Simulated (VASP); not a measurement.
# MgSe (F-43m) in VASP: notebook, part 2 of 2

VASP 6.6.1. Earlier steps stand in the parts before.

## 4. Single point, PBE (24.51 Å³/atom)

This run uses another cell than the first one, of 24.51 Å³/atom.

The input, INCAR:

```
PREC = Accurate
ENCUT = 600
EDIFF = 1E-6
ISMEAR = 0
SIGMA = 0.02
LREAL = False
LASPH = True
NELM = 120
ALGO = Normal
ISIF = 2
LWAVE = False
LCHARG = True
GGA = PE
LELF = True
LVHAR = True
NBANDS = 11
GGA_COMPAT = False
```

The input, KPOINTS:

```
Automatic mesh
0
Gamma
  8 8 8
```

The input, POSCAR:

```
MgSe
1.0
    0.0000000000      2.9047323640      2.9047323640
    2.9047323640      0.0000000000      2.9047323640
    2.9047323640      2.9047323640      0.0000000000
Mg Se
1 1
Direct
    0.0000000000      0.0000000000      0.0000000000
    0.2500000000      0.2500000000      0.2500000000
```

Potentials or basis: VASP PAW PBE potentials, release 64 (Mg, Se).

The run is started by

```bash
$ cat potpaw_PBE.64/Mg/POTCAR potpaw_PBE.64/Se/POTCAR > POTCAR
$ mpirun -np 1 vasp_std > vasp.out
```

OUTCAR:

```text
PREC = Accurate
   ENCUT = 600
   EDIFF = 1E-6
   ISMEAR = 0
   LREAL = False
   LASPH = True
   NELM = 120
   ISIF = 2
   GGA = PE

 ion  position               nearest neighbor table
   1  0.000  0.000  0.000-   2 2.52   2 2.52   2 2.52   2 2.52
   2  0.250  0.250  0.250-   1 2.52   1 2.52   1 2.52   1 2.52

  LATTYP: Found a face centered cubic cell.
 ALAT       =     5.8094647280

  Lattice vectors:

 A1 = (   0.0000000000,   2.9047323640,   2.9047323640)
 A2 = (   2.9047323640,   0.0000000000,   2.9047323640)
 A3 = (   2.9047323640,   2.9047323640,   0.0000000000)

Analysis of symmetry for initial positions (statically):
=====================================================================
 Subroutine PRICEL returns:
 Original cell was already a primitive cell.

 Routine SETGRP: Setting up the symmetry group for a
 face centered cubic supercell.

 Subroutine GETGRP returns: Found 24 space group operations
 (whereof 24 operations were pure point group operations)
 out of a pool of 48 trial point group operations.

The static configuration has the point symmetry T_d .

Analysis of symmetry for dynamics (positions and initial velocities):
[... 164 lines left out ...]
 fundamental gap:      2.9536603882
 Fermi energy:         1.2037085107

 k-point     1 :       0.0000    0.0000    0.0000
  band No.  band energies     occupation
      1     -10.7407      2.00000
      2       1.0962      2.00000
      3       1.0962      2.00000
      4       1.0962      2.00000
      5       4.0499      0.00000
      6       8.3886      0.00000
      7       8.3886      0.00000
      8       8.3886      0.00000
      9      11.5561      0.00000
     10      11.5561      0.00000
     11      13.2438      0.00000
[... 309 lines left out ...]
 k-point    24 :      -0.3750    0.2500    0.1250
  band No.  band energies     occupation
      1      -9.9769      2.00000
      2      -2.0032      2.00000
      3      -0.4096      2.00000
      4       0.3272      2.00000
      5       6.6706      0.00000
      6       7.0843      0.00000
      7       9.4682      0.00000
      8       9.7160      0.00000
      9      11.7140      0.00000
     10      13.3430      0.00000
     11      15.0093      0.00000

 [... further k-points ...]
[... 5 lines left out ...]
  --------------------------------------------------------------------------------------
  -------------------------------------------------------------------------------------
  Total        1.5674447      1.5674447      1.5674447      0.0000000     -0.0000000      0.0000000
  in kB       51.2335490     51.2335490     51.2335490      0.0000000     -0.0000000      0.0000000
  external PRESSURE =      51.2335490 kB  Pullay stress =       0.0000000 kB

 VOLUME and BASIS-vectors are now :
 -----------------------------------------------------------------------------
  energy-cutoff  :      600.00
  volume of cell :       49.02
      direct lattice vectors                 reciprocal lattice vectors
     0.000000000  2.904732364  2.904732364    -0.172132898  0.172132898  0.172132898
     2.904732364  0.000000000  2.904732364     0.172132898 -0.172132898  0.172132898
     2.904732364  2.904732364  0.000000000     0.172132898  0.172132898 -0.172132898

 POSITION                                       TOTAL-FORCE (eV/Angst)
 -----------------------------------------------------------------------------------
      0.00000      0.00000      0.00000         0.000000      0.000000      0.000000
      1.45237      1.45237      1.45237        -0.000000     -0.000000     -0.000000
 -----------------------------------------------------------------------------------
    total drift:                                0.000000      0.000000      0.000000

  FREE ENERGIE OF THE ION-ELECTRON SYSTEM (eV)
  ---------------------------------------------------
  free  energy   TOTEN  =        -7.4493126101 eV

  energy  without entropy=       -7.4493126101  energy(sigma->0) =       -7.44931261
```

OSZICAR:

```text
N       E                     dE             d eps       ncg     rms          rms(c)
DAV:   1     0.265355437970E+02    0.26536E+02   -0.35729E+03   646   0.641E+02
DAV:   2    -0.584569757810E+01   -0.32381E+02   -0.31178E+02   763   0.994E+01
DAV:   3    -0.777707249611E+01   -0.19314E+01   -0.19280E+01   782   0.263E+01
DAV:   4    -0.779001566496E+01   -0.12943E-01   -0.12942E-01   749   0.260E+00
DAV:   5    -0.779012557764E+01   -0.10991E-03   -0.10991E-03   783   0.235E-01    0.308E+00
DAV:   6    -0.748059678167E+01    0.30953E+00   -0.61615E-01   680   0.285E+00    0.191E+00
DAV:   7    -0.744436877005E+01    0.36228E-01   -0.25496E-01   740   0.197E+00    0.106E+00
DAV:   8    -0.744940686468E+01   -0.50381E-02   -0.12938E-02   710   0.605E-01    0.368E-01
DAV:   9    -0.744920434918E+01    0.20252E-03   -0.43878E-04   752   0.104E-01    0.184E-01
DAV:  10    -0.744930532982E+01   -0.10098E-03   -0.40872E-04   701   0.880E-02    0.275E-02
DAV:  11    -0.744931092737E+01   -0.55976E-05   -0.54709E-05   743   0.293E-02    0.228E-02
DAV:  12    -0.744931256639E+01   -0.16390E-05   -0.46438E-06   746   0.984E-03    0.205E-03
DAV:  13    -0.744931261008E+01   -0.43692E-07   -0.64527E-08   451   0.145E-03
   1 F= -.74493126E+01 E0= -.74493126E+01  d E =-.187418E-16
```

stdout:

```text
POSCAR found type information on POSCAR MgSe
 POSCAR found :  2 types and       2 ions
 scaLAPACK will be used
 LDA part: xc-table for (Slater+PW92), standard interpolation
 POSCAR, INCAR and KPOINTS ok, starting setup
 FFT: planning ... GRIDC
 FFT: planning ... GRID_SOFT
 FFT: planning ... GRID
 WAVECAR not read
 entering main loop
```

Run time: 11 s. Hardware: 1 thread of AMD EPYC 9R45 (Zen 5), shared host; peak memory 0.18 GiB.

What came out:

* Free energy: -7.4493 eV
* Pressure: 5.1 GPa
* Band gap on the k mesh: 2.95 eV

Caveat: the cell stands under pressure. A k mesh can miss the band edges.

## 5. Single point, PBE

This run uses another cell than the first one, of 26.17 Å³/atom.

The input, INCAR:

```
ALGO = Normal ; EDIFF = 1E-6
ENCUT = 600 ; GGA = PE
GGA_COMPAT = False ; ISIF = 2
ISMEAR = 0 ; LASPH = True
LCHARG = False ; LREAL = False
LWAVE = False ; NBANDS = 11
NELM = 120 ; PREC = Accurate
SIGMA = 0.02
```

The input, KPOINTS:

```
k-points
0
Gamma
  8 8 8
```

The input, POSCAR:

```
MgSe
1.0
    0.0000000000      2.9689276942      2.9689276942
    2.9689276942      0.0000000000      2.9689276942
    2.9689276942      2.9689276942      0.0000000000
Mg Se
1 1
Direct
    0.0000000000      0.0000000000      0.0000000000
    0.2500000000      0.2500000000      0.2500000000
```

The run is started by

```bash
$ cat potpaw_PBE.64/Mg/POTCAR potpaw_PBE.64/Se/POTCAR > POTCAR
$ mpirun -np 1 vasp_std > vasp.out
```

Run time: 10 s. Hardware: 1 thread of AMD EPYC 9R45 (Zen 5), shared host; peak memory 0.18 GiB.

Results (log left out):

* Free energy: -7.5141 eV
* Pressure: 1.3 GPa
* Band gap on the k mesh: 2.66 eV

Levels at points of the mesh, in eV from the valence-band top:
```tsv
k point	band 2	band 3	band 4	band 5	band 6	band 7
(0.00, 0.00, 0.00)	0.00	0.00	0.00	2.66	7.13	7.13
(0.50, 0.00, 0.00)	-3.22	-0.37	-0.37	4.24	6.94	6.94
(0.50, 0.50, 0.00)	-2.95	-1.11	-1.11	3.43	4.90	10.75
```

## 6. Overview

```tsv
cell	gap on the mesh (eV)	pressure (GPa)
a = 4.062 Å, angles 60.0°, 2 atoms	3.11	7.5
a = 4.153 Å, angles 60.0°, 2 atoms	2.81	3.1
a = 4.108 Å, angles 60.0°, 2 atoms	2.95	5.1
a = 4.199 Å, angles 60.0°, 2 atoms	2.66	1.3
```

Alike in all rows: task single point; level PBE; potentials or basis VASP PAW PBE potentials, release 64 (Mg, Se); no spin polarisation; k mesh 8 × 8 × 8; cutoff (eV) 600; smearing gaussian 0.02 eV.

Caveats: the cell stands under pressure (at least some runs).

Total energies depend on the potentials used, so only differences within one code and one set of settings carry meaning.
